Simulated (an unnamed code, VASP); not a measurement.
Given: the input of a run of VASP 6.6.1 on I.

INCAR

```
PREC     = Accurate       # precision mode
ENCUT    = 520            # plane-wave cutoff, eV
EDIFF    = 1E-7           # SCF threshold, eV
ISMEAR   = 0              # smearing method
SIGMA    = 0.012          # smearing width, eV
LREAL    = False          # projectors in reciprocal space
LASPH    = True           # aspherical terms in the spheres
NELM     = 60             # most SCF steps
ALGO     = Normal         # electronic algorithm
ISIF     = 2              # what is computed and relaxed
LWAVE    = False          # write WAVECAR
LCHARG   = False          # write CHGCAR
GGA      = PE             # functional
NBANDS   = 10             # bands
```

KPOINTS

```
Automatic mesh
0
Gamma
  9 9 9
```

The input POSCAR:

```
I
1.0
    0.0000000000      2.3656004428      3.9098401324
    2.1922454667      0.0000000000      3.9098401324
    2.1922454667      2.3656004428      0.0000000000
I
1
Direct
    0.0000000000      0.0000000000      0.0000000000
```

Potentials or basis: VASP PAW PBE potentials, release 64 (I).

Launch:

```bash
$ cat potpaw_PBE.64/I/POTCAR > POTCAR
$ mpirun -np 1 vasp_std > vasp.out
```

Problem. Set up the same calculation for the unnamed code. Potentials there: unnamed-code PAW.

Solution. As run (the cutoff follows the program's own potentials):

The input input.yaml:

```yaml
crystal:
  lattice:
    - [0.0, 2.3656004428, 3.9098401324]
    - [2.1922454667, 0.0, 3.9098401324]
    - [2.1922454667, 2.3656004428, 0.0]
  atoms:
    - { symbol: I, position: [0.0, 0.0, 0.0] }
hamiltonian:
  xc: pbe
  pseudopotentials: { kind: paw }
kpoints:
  mp_grid: { grid: [9, 9, 9] }
scf:
  occupations: { method: gaussian, width: 0.012 }
output:
  forces: true
  stress: true
  eigenvalues: true
```

Potentials or basis: unnamed-code PAW.

Launch:

```bash
$ dft run input.yaml --threads 2 --pin off --max-ram 5632MiB --backend cpu --events-out ev --progress --plain --runs-dir out
```

Both were run:

|  | VASP | unnamed code | unnamed code less VASP |
| --- | --- | --- | --- |
| gap on the k mesh at the Fermi level (eV) | none | none | - |
| pressure (GPa) | 0.4 | 0.4 | +0.03 |
| traceless stress, the component that is largest in VASP (GPa) | 0.35 | 0.31 | -0.038 |

A gap of «none» marks a metal or a gap that the smearing closes. VASP's potentials hold 7 valence electrons a cell and the unnamed code's 17, so a difference there can come from the potentials and not from the codes.

Spin-orbit coupling is off throughout.

Time and hardware:

- unnamed code: 2.1 s of wall time on 2 threads of an Intel Xeon at 2.7 GHz, started by `dft run input.yaml --threads 2 --pin off --max-ram 5632MiB --backend cpu --events-out ev --progress --plain --runs-dir out`.

Each time is that of a single run on a shared host, so it is rough. A run may also have computed things that aren't shown. The unnamed code was a development build. These times show the scale of the cost.
